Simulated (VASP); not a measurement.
# LuCrB2O6 (R-3) in VASP: single point with PBE

Aim: the single point of LuCrB2O6 with PBE.

Everything below comes from runs of VASP 6.6.1. Logs are shortened: lines on timing, memory, paths and dates and some standing lists are left out, and cuts for length are marked.

### 1 The cell of the first run

It takes space group R-3 (No. 148, trigonal). Conventional cell: a = 4.773 Å, b = 4.773 Å, c = 15.458 Å, α = 90.00°, β = 90.00°, γ = 120.00°. Within 3.3 Å of Lu (site symmetry -3) lie 12 O at 2.26 to 3.30 Å and 6 B at 3.10 Å. Cr (site symmetry -3) has 6 O at 2.02 Å within 2.7 Å. B (site symmetry 3) has 3 O at 1.39 Å within 1.9 Å. Within 1.9 Å of O (site symmetry 1) lie 1 B at 1.39 Å.

### 2 Single point, PBE

Contents of INCAR:

```
SYSTEM = LuCrB2O6
PREC = Accurate ; ENCUT = 700
EDIFF = 1E-6 ; ISMEAR = 0
SIGMA = 0.05 ; LREAL = .FALSE.
LASPH = .TRUE. ; NELM = 120
ALGO = Normal ; ISIF = 2
LWAVE = .FALSE. ; LCHARG = .FALSE.
GGA = PE ; NBANDS = 52
GGA_COMPAT = .FALSE.
```

Contents of KPOINTS:

```
Automatic mesh
0
G
  6 6 6
  0 0 0
```

Contents of POSCAR:

```
LuCrB2O6
1.0
    2.3866734782      1.3779465734      5.1526325264
   -2.3866734782      1.3779465734      5.1526325264
    0.0000000000     -2.7558931519      5.1526325251
Lu Cr B O
1 1 2 6
Direct
    0.5000000000      0.5000000000      0.5000000000
    1.0000000000      0.0000000000      0.0000000000
    0.7408351145      0.7408351145      0.7408351145
    0.2591648855      0.2591648855      0.2591648855
    0.7687576723      0.0207476711      0.4420673076
    0.0207476711      0.4420673076      0.7687576723
    0.4420673076      0.7687576723      0.0207476711
    0.9792523289      0.5579326924      0.2312423277
    0.5579326924      0.2312423277      0.9792523289
    0.2312423277      0.9792523289      0.5579326924
```

Potentials or basis: VASP PAW PBE potentials, release 64 (Lu, Cr_sv, B, O).

Run with:

```sh
> cat potpaw_PBE.64/Lu/POTCAR potpaw_PBE.64/Cr_sv/POTCAR potpaw_PBE.64/B/POTCAR potpaw_PBE.64/O/POTCAR > POTCAR
> mpirun -np 1 vasp_std > vasp.out
```

OUTCAR:

```text
SYSTEM = LuCrB2O6
   PREC = Accurate
   ENCUT = 700
   EDIFF = 1E-6
   ISMEAR = 0
   LREAL = .FALSE.
   LASPH = .TRUE.
   NELM = 120
   ISIF = 2
   GGA = PE

 ion  position               nearest neighbor table
   1  0.500  0.500  0.500-   6 2.26   8 2.26   5 2.26  10 2.26   9 2.26   7 2.26
   2  0.000  0.000  0.000-   6 2.02   8 2.02   7 2.02   9 2.02   5 2.02  10 2.02
   3  0.741  0.741  0.741-   5 1.39   7 1.39   6 1.39
   4  0.259  0.259  0.259-  10 1.39   9 1.39   8 1.39
   5  0.769  0.021  0.442-   3 1.39   2 2.02   1 2.26
   6  0.021  0.442  0.769-   3 1.39   2 2.02   1 2.26
   7  0.442  0.769  0.021-   3 1.39   2 2.02   1 2.26
   8  0.979  0.558  0.231-   4 1.39   2 2.02   1 2.26
   9  0.558  0.231  0.979-   4 1.39   2 2.02   1 2.26
  10  0.231  0.979  0.558-   4 1.39   2 2.02   1 2.26

  LATTYP: Found a trigonal (rhomboedric) cell.
 ALAT       =     5.8433354347
 COS(alpha) =     0.6663475066

  Lattice vectors:

 A1 = (   2.3866734782,   1.3779465734,   5.1526325264)
 A2 = (  -2.3866734782,   1.3779465734,   5.1526325264)
 A3 = (   0.0000000000,  -2.7558931519,   5.1526325251)

Analysis of symmetry for initial positions (statically):
=====================================================================
 Subroutine PRICEL returns:
 Original cell was already a primitive cell.

 Routine SETGRP: Setting up the symmetry group for a
 trigonal (rhombohedral) supercell.

 Subroutine GETGRP returns: Found  6 space group operations
 (whereof  6 operations were pure point group operations)
 out of a pool of 12 trial point group operations.

The static configuration has the point symmetry S_6 .

Analysis of symmetry for dynamics (positions and initial velocities):
=====================================================================
 Subroutine PRICEL returns:
 Original cell was already a primitive cell.

 Routine SETGRP: Setting up the symmetry group for a
 trigonal (rhombohedral) supercell.

 Subroutine GETGRP returns: Found  6 space group operations
 (whereof  6 operations were pure point group operations)
 out of a pool of 12 trial point group operations.

The dynamic configuration has the point symmetry S_6 .

 Subroutine INISYM returns: Found  6 space group operations
 (whereof  6 operations are pure point group operations),
 and found     1 'primitive' translations

----------------------------------------------------------------------------------------

                                     Primitive cell

  volume of cell :     101.6730

  direct lattice vectors                    reciprocal lattice vectors
     2.386673478  1.377946573  5.152632526     0.209496609  0.120952923  0.064691851
    -2.386673478  1.377946573  5.152632526    -0.209496609  0.120952923  0.064691851
     0.000000000 -2.755893152  5.152632525     0.000000000 -0.241905847  0.064691850

  length of vectors
     5.843335435  5.843335435  5.843335435     0.250406618  0.250406618  0.250406618

  position of ions in fractional coordinates (direct lattice)
     0.500000000  0.500000000  0.500000000
     0.000000000  0.000000000  0.000000000
     0.740835115  0.740835115  0.740835115
     0.259164885  0.259164885  0.259164885
     0.768757672  0.020747671  0.442067308
     0.020747671  0.442067308  0.768757672
     0.442067308  0.768757672  0.020747671
     0.979252329  0.557932692  0.231242328
     0.557932692  0.231242328  0.979252329
     0.231242328  0.979252329  0.557932692

  ion indices of the primitive-cell ions
   primitive index   ion index
                 1           1
                 2           2
                 3           3
                 4           4
                 5           5
                 6           6
                 7           7
                 8           8
                 9           9
                10          10

----------------------------------------------------------------------------------------

 KPOINTS: Automatic mesh

Automatic generation of k-mesh.
 Grid dimensions read from file:
 generate k-points for:    6    6    6

 Generating k-lattice:

  Cartesian coordinates                     Fractional coordinates (reciprocal lattice)
     0.034916101  0.020158821  0.010781975     0.166666667  0.000000000 -0.000000000
    -0.034916101  0.020158821  0.010781975     0.000000000  0.166666667 -0.000000000
     0.000000000 -0.040317641  0.010781975    -0.000000000 -0.000000000  0.166666667

  Length of vectors
     0.041734436  0.041734436  0.041734436

  Shift w.r.t. Gamma in fractional coordinates (k-lattice)
     0.000000000  0.000000000  0.000000000

 Subroutine IBZKPT returns following result:
 ===========================================

 Found     40 irreducible k-points:

 Following reciprocal coordinates:
            Coordinates               Weight
  0.000000  0.000000  0.000000      1.000000
  0.166667 -0.000000  0.000000      6.000000
  0.333333  0.000000  0.000000      6.000000
  0.500000 -0.000000 -0.000000      3.000000
  0.166667  0.166667  0.000000      6.000000
  0.333333  0.166667  0.000000      6.000000
[... 16 lines left out ...]
  0.333333  0.333333  0.166667      6.000000
  0.500000  0.333333  0.166667      6.000000
 [... further k-points ...]
   k-points           NKPTS =     40   k-points in BZ     NKDIM =     40   number of bands    NBANDS=     52
   number of dos      NEDOS =    301   number of ions     NIONS =     10
   total plane-waves  NPLWV = 125000
   dimension x,y,z NGX =    50 NGY =   50 NGZ =   50
   dimension x,y,z NGXF=   100 NGYF=  100 NGZF=  100
   ions per type =               1   1   2   6
   NGX,Y,Z   is equivalent  to a cutoff of  14.23, 14.23, 14.23 a.u.
   NGXF,Y,Z  is equivalent  to a cutoff of  28.45, 28.45, 28.45 a.u.
 SYSTEM =  LuCrB2O6
   PREC   = accura    normal or accurate (medium, high low for compatibility)
   ISTART =      0    job   : 0-new  1-cont  2-samecut
   ICHARG =      2    charge: 1-file 2-atom 10-const
   ISPIN  =      1    spin polarized calculation?
   LNONCOLLINEAR =      F non collinear calculations
   LSORBIT =      F    spin-orbit coupling
   LASPH  =      T    aspherical Exc in radial PAW
   ENCUT  =  700.0 eV  51.45 Ry    7.17 a.u.  12.61 12.61 12.61*2*pi/ulx,y,z
   NELM   =    120;   NELMIN=  2; NELMDL= -5     # of ELM steps
   EDIFF  = 0.1E-05   stopping-criterion for ELM
   LREAL  =      F    real-space projection
   EDIFFG = 0.1E-04   stopping-criterion for IOM
   NSW    =      0    number of steps for IOM
   IBRION =     -1    ionic relax: 0-MD 1-quasi-New 2-CG
   NFREE  =      0    steps in history (QN), initial steepest desc. (CG)
   ISIF   =      2    stress and relaxation
   ISYM   =      2    0-nonsym 1-usesym 2-fastsym
   POTIM  = 0.5000    time-step for ionic-motion
   TEBEG  =    0.0;   TEEND  =   0.0 temperature during run
   PSTRESS=    0.0 pullay stress
   NELECT =      81.0000    total number of electrons
   NUPDOWN=      -1.0000    fix difference up-down
   EMIN   =  10.00;   EMAX   =-10.00  energy-range for DOS
   EFERMI =   0.00;   METHOD = LEGACY
   ISMEAR =     0;   SIGMA  =   0.05  broadening in eV -4-tet -1-fermi 0-gaus
   EFERMI_NEDOS =   21; number of points for ismear=-14 and -15
   IALGO  =     38    algorithm
   IMIX   =      4    mixing-type and parameters
     AMIX     =   0.40;   BMIX     =  1.00
     AMIX_MAG =   1.60;   BMIX_MAG =  1.00
  volume/ion in A,a.u.               =      10.17        68.61
  Fermi-wavevector in a.u.,A,eV,Ry     =   1.517637  2.867918 31.337238  2.303222
  Thomas-Fermi vector in A             =   2.626866
   LORBIT       =      0    0 simple, 1 ext, 2 COOP (PROOUT), +10 PAW based schemes
   GGA     = PE    functional components
   LHFCALC =     F    Hartree Fock is set to
   AEXX    =    0.0000 exact exchange contribution
   IVDW    =     0    specifies the selected vdW correction
   LEPSILON=     F    determine dielectric tensor
   LRPA    =     F    only Hartree local field effects (RPA)
 non-spin polarized calculation
 Gauss-broadening in eV      SIGMA  =   0.05
  energy-cutoff  :      700.00
  volume of cell :      101.67
 maximum number of plane-waves:      4300
   NGX = 25   NGY = 25   NGZ = 25

 number of electron      80.9999999 magnetization

 Free energy of the ion-electron system (eV)
  ---------------------------------------------------
  ext. energy  EPLUGINS =         0.00000000
  ---------------------------------------------------
  free energy    TOTEN  =       -81.45046776 eV

  energy without entropy =      -81.41160888  energy(sigma->0) =      -81.43103832

 E-fermi :   5.1794     XC(G=0): -11.1980

 val. band max:        5.1793547446   @ k =   0.5000   0.5000   0.0000
 cond. band min:       5.1813168465   @ k =  -0.1667   0.1667   0.1667
 fundamental gap:      0.0019621019
 Fermi energy:         5.1794399350

 k-point     1 :       0.0000    0.0000    0.0000
  band No.  band energies     occupation
      1     -67.2486      2.00000
      2     -51.0566      2.00000
      3     -38.7131      2.00000
      4     -38.5176      2.00000
      5     -38.5176      2.00000
      6     -21.9136      2.00000
[... 44 lines left out ...]
     51      13.0308      0.00000
     52      13.0331      0.00000

 k-point     2 :       0.1667   -0.0000    0.0000
  band No.  band energies     occupation
      1     -67.2486      2.00000
      2     -51.0566      2.00000
      3     -38.7131      2.00000
      4     -38.5178      2.00000
      5     -38.5176      2.00000
      6     -21.9257      2.00000
[... 44 lines left out ...]
     51      12.8598      0.00000
     52      12.9477      0.00000
[... 1153 lines left out ...]
     51      12.5864      0.00000
     52      12.9151      0.00000

 k-point    24 :       0.5000    0.3333    0.1667
  band No.  band energies     occupation
      1     -67.2486      2.00000
      2     -51.0565      2.00000
      3     -38.7131      2.00000
      4     -38.5180      2.00000
      5     -38.5177      2.00000
      6     -21.9407      2.00000
[... 44 lines left out ...]
     51      12.4449      0.00000
     52      12.8424      0.00000

 [... further k-points ...]

------------------------ aborting loop because EDIFF is reached ----------------------------------------

  FORCE on cell =-STRESS in cart. coord.  units (eV):
  Direction    XX          YY          ZZ          XY          YZ          ZX
  --------------------------------------------------------------------------------------
  -------------------------------------------------------------------------------------
  Total       -0.3934738     -0.3934738     -1.3018689     -0.0000007      0.0000000      0.0000000
  in kB       -6.2004134     -6.2004134    -20.5150243     -0.0000114      0.0000000      0.0000000
  external PRESSURE =     -10.9719504 kB  Pullay stress =       0.0000000 kB

 VOLUME and BASIS-vectors are now :
 -----------------------------------------------------------------------------
  energy-cutoff  :      700.00
  volume of cell :      101.67
      direct lattice vectors                 reciprocal lattice vectors
     2.386673478  1.377946573  5.152632526     0.209496609  0.120952923  0.064691851
    -2.386673478  1.377946573  5.152632526    -0.209496609  0.120952923  0.064691851
     0.000000000 -2.755893152  5.152632525     0.000000000 -0.241905847  0.064691850

 POSITION                                       TOTAL-FORCE (eV/Angst)
 -----------------------------------------------------------------------------------
      0.00000     -0.00000      7.72895        -0.000000     -0.000000     -0.000000
      0.00000      0.00000      0.00000        -0.000000     -0.000000     -0.000000
      0.00000     -0.00000     11.45175        -0.000000     -0.000000      0.028918
      0.00000     -0.00000      4.00614        -0.000000      0.000000     -0.028918
      1.78526     -0.13039      6.34584         0.032974      0.213351     -0.177656
     -1.00555     -1.48088      6.34584         0.168280     -0.135232     -0.177656
     -0.77970      1.61127      6.34584        -0.201254     -0.078119     -0.177656
      1.00555      1.48088      9.11206        -0.168280      0.135232      0.177656
      0.77970     -1.61127      9.11206         0.201254      0.078119      0.177656
     -1.78526      0.13039      9.11206        -0.032974     -0.213351      0.177656
 -----------------------------------------------------------------------------------
    total drift:                                0.000000     -0.000000     -0.000000

  FREE ENERGIE OF THE ION-ELECTRON SYSTEM (eV)
  ---------------------------------------------------
  free  energy   TOTEN  =       -81.4504677592 eV

  energy  without entropy=      -81.4116088834  energy(sigma->0) =      -81.43103832
```

Run time: 6.6 min. Hardware: 1 thread of Intel Xeon 6975P-C (Granite Rapids), shared host; peak memory 0.57 GiB.

Results:

```
Free energy            : -81.4505 eV
Pressure               : -1.1 GPa
Largest force          : 0.280 eV/Å
Band gap on the k mesh : zero (an odd number of electrons rules out a gap without spin polarisation)
```

Forces on the atoms (eV/Å):
```
Lu   0.000  0.000  0.000
Cr   0.000  0.000  0.000
B    0.000  0.000  0.029
B    0.000  0.000 -0.029
O    0.033  0.213 -0.178
O    0.168 -0.135 -0.178
O   -0.201 -0.078 -0.178
O   -0.168  0.135  0.178
O    0.201  0.078  0.178
O   -0.033 -0.213  0.178
```

Levels at points of the mesh, in eV from the Fermi level:
| k point | band 37 | band 38 | band 39 | band 40 | band 41 | band 42 | band 43 | band 44 |
| --- | --- | --- | --- | --- | --- | --- | --- | --- |
| (0.00, 0.00, 0.00) | -3.29 | -2.88 | -2.88 | -0.12 | -0.05 | -0.05 | 1.93 | 1.93 |
| (0.50, 0.00, 0.00) | -3.75 | -3.16 | -3.00 | -0.10 | 0.04 | 0.17 | 1.81 | 2.15 |
| (0.50, 0.50, 0.00) | -3.59 | -3.52 | -2.75 | -0.18 | 0.00 | 0.03 | 1.45 | 1.95 |
| (0.50, 0.50, 0.50) | -3.34 | -3.25 | -3.25 | -0.04 | 0.05 | 0.05 | 2.15 | 2.15 |

Caveat: spin-orbit coupling is left out, which moves the levels of the heavy elements; an odd number of electrons without spin polarisation forces a metal; a magnetic or distorted state may lie lower; the run has no spin polarisation; semilocal functionals often make such compounds metallic where correlation or magnetic order opens a gap, which also shifts bond lengths. With open d or f shells a metallic result of PBE can be an artefact of self-interaction; +U or a hybrid may open a gap.
